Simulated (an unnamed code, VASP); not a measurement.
## Two plane-wave programs on GaN

```
CELL_PARAMETERS angstrom
-3.15158 0.00000 0.00000
0.00000 0.00000 -5.13825
0.00000 -5.45869 0.00000
ATOMIC_POSITIONS crystal
Ga 0.50000 0.00736 0.17449
Ga 0.00000 0.00116 0.65884
Ga 0.00000 0.50116 0.34116
Ga 0.50000 0.50736 0.82551
N 0.50000 0.60515 0.16778
N 0.00000 0.60803 0.66552
N 0.00000 0.10803 0.33448
N 0.50000 0.10515 0.83222
```

Change from the starting cell: mode 11 frozen in at -0.046 Å and mode 13 at +0.091 Å (largest displacements).

Alike in both runs: task single point; functional LDA; k mesh 8 × 6 × 6; occupations gaussian, width 0.05 eV; no spin polarisation.

|  | VASP | unnamed code |
| --- | --- | --- |
| version | VASP 6.6.1 | unnamed code |
| potentials or method | VASP PAW LDA potentials, release 64 (Ga_d, N), cutoff 520 eV | scalar-relativistic, plane waves, PAW |
| valence electrons in the cell | 72 | 72 |

The unnamed code gave:

| Quantity | Value |
| --- | --- |
| gap on the k mesh at the Fermi level (eV) | 2.01 |
| least direct gap on the mesh (eV) | 2.01 |
| pressure (GPa) | 1.6 |
| traceless stress, the component that is largest in VASP (GPa) | -6.80 |
| rms of the force components (eV/Å) | 0.790 |

Question: What did VASP give for the same quantities?

Answer: gap on the k mesh at the Fermi level (eV): 2.02; least direct gap on the mesh (eV): 2.02; pressure (GPa): 2.8; traceless stress, the component that is largest in VASP (GPa): -7.17; rms of the force components (eV/Å): 0.805.

LDA's correlation is that of Perdew and Zunger in VASP and of Perdew and Wang (1992) in the unnamed code. Atom by atom the forces differ by 0.015 eV/Å (rms over components).

Run times:

|  | VASP | unnamed code |
| --- | --- | --- |
| wall time | not given | 13 s |
| run on | 1 core | 4 threads |
| processor | Intel Xeon Platinum 8259CL (Skylake/Cascade Lake) | Arm Neoverse V1 |
| launch command | `mpirun -np 1 vasp_std > vasp.out` | `dft run input.yaml --threads 4 --pin off --max-ram 8192MiB --backend cpu --events-out ev --progress --plain --runs-dir out` |

Each run was timed once on a host shared with other jobs, which can slow it. A time includes anything else that the run computed. The unnamed code was a development build.
